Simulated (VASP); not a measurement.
# LaTaSe3 (P6_3/mmc) in VASP: single point with r2SCAN

Aim: the single point of LaTaSe3 with r2SCAN.

Program: VASP 6.6.1. These are calculated values, not measurements. Logs are shortened: lines on timing, memory, paths and dates and some standing lists are left out, and cuts for length are marked.

**1. The cell of the first run**

Symmetry: P6_3/mmc, No. 194, hexagonal system. The conventional cell has a = 7.080 Å, b = 7.080 Å, c = 5.510 Å, α = 90.00°, β = 90.00°, γ = 120.00°. La (site symmetry -6m2) has 12 Se at 3.32 to 3.54 Å and 6 Ta at 4.31 Å within 4.4 Å. Se (site symmetry mm2) has 2 Ta at 2.62 Å and 6 Se at 3.22 to 3.54 Å and 4 La at 3.32 to 3.54 Å within 3.6 Å. Ta (site symmetry -3m) has 6 Se at 2.62 Å and 2 Ta at 2.76 Å within 3.5 Å.

**2. Single point, r2SCAN**

POSCAR

```
LaTaSe3
1.0
    7.0799123197      0.0000002929      0.0000000000
   -3.5399564135      6.1313837789      0.0000000000
    0.0000000000      0.0000000000      5.5103354756
La Se Ta
2 6 2
Direct
    0.3333333333      0.6666666667      0.7500000000
    0.6666666667      0.3333333333      0.2500000000
    0.1817594350      0.3635188701      0.2500000000
    0.8182405650      0.1817594350      0.7500000000
    0.6364811299      0.8182405650      0.2500000000
    0.8182405650      0.6364811299      0.7500000000
    0.1817594350      0.8182405650      0.2500000000
    0.3635188701      0.1817594350      0.7500000000
    0.0000000000      0.0000000000      0.0000000000
    0.0000000000      0.0000000000      0.5000000000
```

INCAR.step1

```
  PREC = Accurate
  ENCUT = 550
  ISMEAR = -1
  SIGMA = 0.0223
  LREAL = False
  LASPH = True
  NELM = 200
  NBANDS = 51
  GGA = PE
  ALGO = Normal
  EDIFF = 1E-5
  LWAVE = True
  LCHARG = False
  GGA_COMPAT = False
  LMAXMIX = 6
```

INCAR.step2

```
  PREC = Accurate
  ENCUT = 550
  EDIFF = 1E-6
  ISMEAR = -1
  SIGMA = 0.0223
  LREAL = False
  LASPH = True
  NELM = 200
  ALGO = Normal
  ISIF = 2
  LWAVE = False
  LCHARG = False
  METAGGA = R2SCAN
  LMIXTAU = True
  NBANDS = 51
  ISTART = 1
  GGA_COMPAT = False
  LMAXMIX = 6
```

KPOINTS

```
regular mesh
0
Gamma
  6 6 6
```

Potentials or basis: VASP PAW PBE potentials, release 64 (La, Se, Ta_pv).

Command:

```sh
> cat potpaw_PBE.64/La/POTCAR potpaw_PBE.64/Se/POTCAR potpaw_PBE.64/Ta_pv/POTCAR > POTCAR
> cp INCAR.step1 INCAR
> mpirun -np 1 vasp_std > vasp.out
> cp INCAR.step2 INCAR
> mpirun -np 1 vasp_std > vasp.out
```

OUTCAR:

```text
PREC = Accurate
   ENCUT = 550
   EDIFF = 1E-6
   ISMEAR = -1
   LREAL = False
   LASPH = True
   NELM = 200
   ISIF = 2
   METAGGA = R2SCAN
   ISTART = 1

 ion  position               nearest neighbor table
   1  0.333  0.667  0.750-
   2  0.667  0.333  0.250-
   3  0.182  0.364  0.250-   9 2.62  10 2.62
   4  0.818  0.182  0.750-   9 2.62  10 2.62
   5  0.636  0.818  0.250-   9 2.62  10 2.62
   6  0.818  0.636  0.750-   9 2.62  10 2.62
   7  0.182  0.818  0.250-   9 2.62  10 2.62
   8  0.364  0.182  0.750-   9 2.62  10 2.62
   9  0.000  0.000  0.000-   4 2.62   7 2.62   6 2.62   3 2.62   5 2.62   8 2.62  10 2.76  10 2.76

  10  0.000  0.000  0.500-   4 2.62   7 2.62   6 2.62   3 2.62   5 2.62   8 2.62   9 2.76   9 2.76

  LATTYP: Found a hexagonal cell.
 ALAT       =     7.0799123197
 C/A-ratio  =     0.7783056098

  Lattice vectors:

 A1 = (   7.0799123197,   0.0000002929,   0.0000000000)
 A2 = (  -3.5399564135,   6.1313837789,   0.0000000000)
 A3 = (   0.0000000000,   0.0000000000,   5.5103354756)

Analysis of symmetry for initial positions (statically):
=====================================================================
 Subroutine PRICEL returns:
 Original cell was already a primitive cell.

 Routine SETGRP: Setting up the symmetry group for a
 hexagonal supercell.

 Subroutine GETGRP returns: Found 24 space group operations
 (whereof 12 operations were pure point group operations)
 out of a pool of 24 trial point group operations.

The static configuration has the point symmetry D_3d.
 The point group associated with its full space group is D_6h.

Analysis of symmetry for dynamics (positions and initial velocities):
=====================================================================
 Subroutine PRICEL returns:
 Original cell was already a primitive cell.

 Routine SETGRP: Setting up the symmetry group for a
 hexagonal supercell.

 Subroutine GETGRP returns: Found 24 space group operations
 (whereof 12 operations were pure point group operations)
 out of a pool of 24 trial point group operations.

The dynamic configuration has the point symmetry D_3d.
 The point group associated with its full space group is D_6h.

 Subroutine INISYM returns: Found 24 space group operations
 (whereof 12 operations are pure point group operations),
 and found     1 'primitive' translations

----------------------------------------------------------------------------------------

                                     Primitive cell

  volume of cell :     239.2018

  direct lattice vectors                    reciprocal lattice vectors
     7.079912320  0.000000293  0.000000000     0.141244684  0.081547664  0.000000000
    -3.539956414  6.131383779  0.000000000    -0.000000007  0.163095316  0.000000000
     0.000000000  0.000000000  5.510335476     0.000000000  0.000000000  0.181477154

  length of vectors
     7.079912320  7.079912320  5.510335476     0.163095316  0.163095316  0.181477154

  position of ions in fractional coordinates (direct lattice)
     0.333333333  0.666666667  0.750000000
     0.666666667  0.333333333  0.250000000
     0.181759435  0.363518870  0.250000000
     0.818240565  0.181759435  0.750000000
     0.636481130  0.818240565  0.250000000
     0.818240565  0.636481130  0.750000000
     0.181759435  0.818240565  0.250000000
     0.363518870  0.181759435  0.750000000
     0.000000000  0.000000000  0.000000000
     0.000000000  0.000000000  0.500000000

  ion indices of the primitive-cell ions
   primitive index   ion index
                 1           1
                 2           2
                 3           3
                 4           4
                 5           5
                 6           6
                 7           7
                 8           8
                 9           9
                10          10

----------------------------------------------------------------------------------------

 KPOINTS: regular mesh

Automatic generation of k-mesh.
 Grid dimensions read from file:
 generate k-points for:    6    6    6

 Generating k-lattice:

  Cartesian coordinates                     Fractional coordinates (reciprocal lattice)
     0.023540781  0.013591277  0.000000000     0.166666667  0.000000000  0.000000000
    -0.000000001  0.027182553  0.000000000    -0.000000000  0.166666667  0.000000000
     0.000000000  0.000000000  0.030246192     0.000000000  0.000000000  0.166666667

  Length of vectors
     0.027182553  0.027182553  0.030246192

  Shift w.r.t. Gamma in fractional coordinates (k-lattice)
     0.000000000  0.000000000  0.000000000

 Subroutine IBZKPT returns following result:
 ===========================================

 Found     28 irreducible k-points:

 Following reciprocal coordinates:
            Coordinates               Weight
  0.000000  0.000000  0.000000      1.000000
  0.166667  0.000000  0.000000      6.000000
  0.333333  0.000000  0.000000      6.000000
  0.500000  0.000000  0.000000      3.000000
  0.166667  0.166667  0.000000      6.000000
  0.333333  0.166667  0.000000     12.000000
[... 16 lines left out ...]
  0.166667  0.000000  0.500000      6.000000
  0.333333  0.000000  0.500000      6.000000
 [... further k-points ...]
   k-points           NKPTS =     28   k-points in BZ     NKDIM =     28   number of bands    NBANDS=     51
   number of dos      NEDOS =    301   number of ions     NIONS =     10
   total plane-waves  NPLWV = 122472
   dimension x,y,z NGX =    54 NGY =   54 NGZ =   42
   dimension x,y,z NGXF=   108 NGYF=  108 NGZF=   84
   ions per type =               2   6   2
   NGX,Y,Z   is equivalent  to a cutoff of  12.68, 12.68, 12.67 a.u.
   NGXF,Y,Z  is equivalent  to a cutoff of  25.36, 25.36, 25.34 a.u.
 SYSTEM =  unknown system
   PREC   = accura    normal or accurate (medium, high low for compatibility)
   ISTART =      1    job   : 0-new  1-cont  2-samecut
   ICHARG =      0    charge: 1-file 2-atom 10-const
   ISPIN  =      1    spin polarized calculation?
   LNONCOLLINEAR =      F non collinear calculations
   LSORBIT =      F    spin-orbit coupling
   LASPH  =      T    aspherical Exc in radial PAW
   ENCUT  =  550.0 eV  40.42 Ry    6.36 a.u.  13.54 13.54 10.54*2*pi/ulx,y,z
   NELM   =    200;   NELMIN=  2; NELMDL=  0     # of ELM steps
   EDIFF  = 0.1E-05   stopping-criterion for ELM
   LREAL  =      F    real-space projection
   EDIFFG = 0.1E-04   stopping-criterion for IOM
   NSW    =      0    number of steps for IOM
   IBRION =     -1    ionic relax: 0-MD 1-quasi-New 2-CG
   NFREE  =      0    steps in history (QN), initial steepest desc. (CG)
   ISIF   =      2    stress and relaxation
   ISYM   =      2    0-nonsym 1-usesym 2-fastsym
   POTIM  = 0.5000    time-step for ionic-motion
   TEBEG  =    0.0;   TEEND  =   0.0 temperature during run
   PSTRESS=    0.0 pullay stress
   NELECT =      80.0000    total number of electrons
   NUPDOWN=      -1.0000    fix difference up-down
   EMIN   =  10.00;   EMAX   =-10.00  energy-range for DOS
   EFERMI =   0.00;   METHOD = LEGACY
   ISMEAR =    -1;   SIGMA  =   0.02  broadening in eV -4-tet -1-fermi 0-gaus
   EFERMI_NEDOS =   21; number of points for ismear=-14 and -15
   IALGO  =     38    algorithm
   IMIX   =      4    mixing-type and parameters
     AMIX     =   0.40;   BMIX     =  1.00
     AMIX_MAG =   1.60;   BMIX_MAG =  1.00
  volume/ion in A,a.u.               =      23.92       161.42
  Fermi-wavevector in a.u.,A,eV,Ry     =   1.136362  2.147413 17.569455  1.291318
  Thomas-Fermi vector in A             =   2.273067
   LORBIT       =      0    0 simple, 1 ext, 2 COOP (PROOUT), +10 PAW based schemes
   METAGGA = R2SCAN    functional components
   LHFCALC =     F    Hartree Fock is set to
   AEXX    =    0.0000 exact exchange contribution
   IVDW    =     0    specifies the selected vdW correction
   LEPSILON=     F    determine dielectric tensor
   LRPA    =     F    only Hartree local field effects (RPA)
 non-spin polarized calculation
  energy-cutoff  :      550.00
  volume of cell :      239.20
 maximum number of plane-waves:      7054
   NGX = 27   NGY = 27   NGZ = 21

 number of electron      79.9999996 magnetization

 Free energy of the ion-electron system (eV)
  ---------------------------------------------------
  ext. energy  EPLUGINS =         0.00000000
  ---------------------------------------------------
  free energy    TOTEN  =      -255.57921436 eV

  energy without entropy =     -255.57325256  energy(sigma->0) =     -255.57623346

 E-fermi :   6.9528     XC(G=0): -10.7738

 val. band max:        6.9369624704   @ k =   0.0000   0.0000   0.5000
 cond. band min:       6.9962795543   @ k =   0.3333   0.1667   0.3333
 fundamental gap:      0.0593170839
 Fermi energy:         6.9527801744

 k-point     1 :       0.0000    0.0000    0.0000
  band No.  band energies     occupation
      1     -30.2961      2.00000
      2     -29.9896      2.00000
      3     -29.9896      2.00000
      4     -29.8356      2.00000
      5     -29.8356      2.00000
      6     -29.1098      2.00000
[... 43 lines left out ...]
     50       7.8393      0.00000
     51       7.9004      0.00000

 k-point     2 :       0.1667    0.0000    0.0000
  band No.  band energies     occupation
      1     -30.2961      2.00000
      2     -29.9896      2.00000
      3     -29.9896      2.00000
      4     -29.8356      2.00000
      5     -29.8356      2.00000
      6     -29.1098      2.00000
[... 43 lines left out ...]
     50       7.8364      0.00000
     51       7.8752      0.00000

 k-point     3 :       0.3333    0.0000    0.0000
  band No.  band energies     occupation
      1     -30.2961      2.00000
      2     -29.9897      2.00000
      3     -29.9896      2.00000
      4     -29.8356      2.00000
      5     -29.8356      2.00000
      6     -29.1098      2.00000
[... 43 lines left out ...]
     50       7.8394      0.00000
     51       7.8679      0.00000
[... 1027 lines left out ...]
 k-point    23 :       0.1667    0.0000    0.5000
  band No.  band energies     occupation
      1     -29.9132      2.00000
      2     -29.9132      2.00000
      3     -29.9132      2.00000
      4     -29.9132      2.00000
      5     -29.7264      2.00000
      6     -29.7264      2.00000
[... 43 lines left out ...]
     50       7.8131      0.00000
     51       7.8998      0.00000

 k-point    24 :       0.3333    0.0000    0.5000
  band No.  band energies     occupation
      1     -29.9133      2.00000
      2     -29.9133      2.00000
      3     -29.9132      2.00000
      4     -29.9132      2.00000
      5     -29.7264      2.00000
      6     -29.7264      2.00000
[... 43 lines left out ...]
     50       7.8222      0.00000
     51       7.8989      0.00000

 [... further k-points ...]
[... 5 lines left out ...]
  --------------------------------------------------------------------------------------
  -------------------------------------------------------------------------------------
  Total        0.1634864      0.1634864      0.0896505      0.0000000     -0.0000000      0.0000000
  in kB        1.0950344      1.0950344      0.6004806      0.0000000     -0.0000000      0.0000000
  external PRESSURE =       0.9301831 kB  Pullay stress =       0.0000000 kB

 VOLUME and BASIS-vectors are now :
 -----------------------------------------------------------------------------
  energy-cutoff  :      550.00
  volume of cell :      239.20
      direct lattice vectors                 reciprocal lattice vectors
     7.079912320  0.000000293  0.000000000     0.141244684  0.081547664  0.000000000
    -3.539956414  6.131383779  0.000000000    -0.000000007  0.163095316  0.000000000
     0.000000000  0.000000000  5.510335476     0.000000000  0.000000000  0.181477154

 POSITION                                       TOTAL-FORCE (eV/Angst)
 -----------------------------------------------------------------------------------
     -0.00000      4.08759      4.13275         0.000000     -0.000000     -0.000000
      3.53996      2.04379      1.37758         0.000000     -0.000000     -0.000000
     -0.00000      2.22887      1.37758        -0.000000      0.039328      0.000000
      5.14965      1.11444      4.13275        -0.034059      0.019664      0.000000
      1.60969      5.01695      1.37758        -0.034059     -0.019664     -0.000000
      3.53996      3.90251      4.13275         0.000000     -0.039328     -0.000000
     -1.60970      5.01695      1.37758         0.034059     -0.019664      0.000000
      1.93026      1.11444      4.13275         0.034059      0.019664     -0.000000
      0.00000      0.00000      0.00000         0.000000     -0.000000     -0.000000
      0.00000      0.00000      2.75517         0.000000     -0.000000     -0.000000
 -----------------------------------------------------------------------------------
    total drift:                                0.000000     -0.000000      0.000000

  FREE ENERGIE OF THE ION-ELECTRON SYSTEM (eV)
  ---------------------------------------------------
  free  energy   TOTEN  =      -255.5792143644 eV

  energy  without entropy=     -255.5732525588  energy(sigma->0) =     -255.57623346
```

Wall time 59 min (1 thread of Oxide Virtual Turin-like, shared host); peak memory 0.58 GiB.

Results:

* Free energy: -255.5792 eV
* Pressure: 0.1 GPa
* Largest force: 0.039 eV/Å
* Band gap on the k mesh: zero (bands 40 and 41 overlap by 1.32 eV)

Forces in eV/Å, atoms in the order of the input:
```
La   0.000  0.000  0.000
La   0.000  0.000  0.000
Se   0.000  0.039  0.000
Se  -0.034  0.020  0.000
Se  -0.034 -0.020  0.000
Se   0.000 -0.039  0.000
Se   0.034 -0.020  0.000
Se   0.034  0.020  0.000
Ta   0.000  0.000  0.000
Ta   0.000  0.000  0.000
```

Levels at points of the mesh, in eV from the Fermi level:
```csv
k point,band 36,band 37,band 38,band 39,band 40,band 41,band 42,band 43,band 44,band 45
"(0.00, 0.00, 0.00)",-2.11,-1.54,-1.54,-1.14,-1.14,-1.03,0.59,0.59,0.75,0.82
"(0.50, 0.00, 0.00)",-2.52,-2.18,-2.15,-2.05,-0.35,0.62,0.64,0.67,0.75,0.82
"(0.00, 0.00, 0.50)",-1.88,-1.88,-1.88,-0.44,-0.44,-0.02,-0.02,-0.02,-0.02,0.78
"(0.50, 0.00, 0.50)",-3.17,-1.81,-1.81,-0.19,-0.19,0.45,0.45,0.67,0.67,0.72
```

Caveat: the PAW data sets were made with another functional, which shifts forces and pressure a little; spin-orbit coupling is left out, which moves the levels of the heavy elements.

The gap in the log of VASP goes by the Fermi energy; the results here count the filled bands.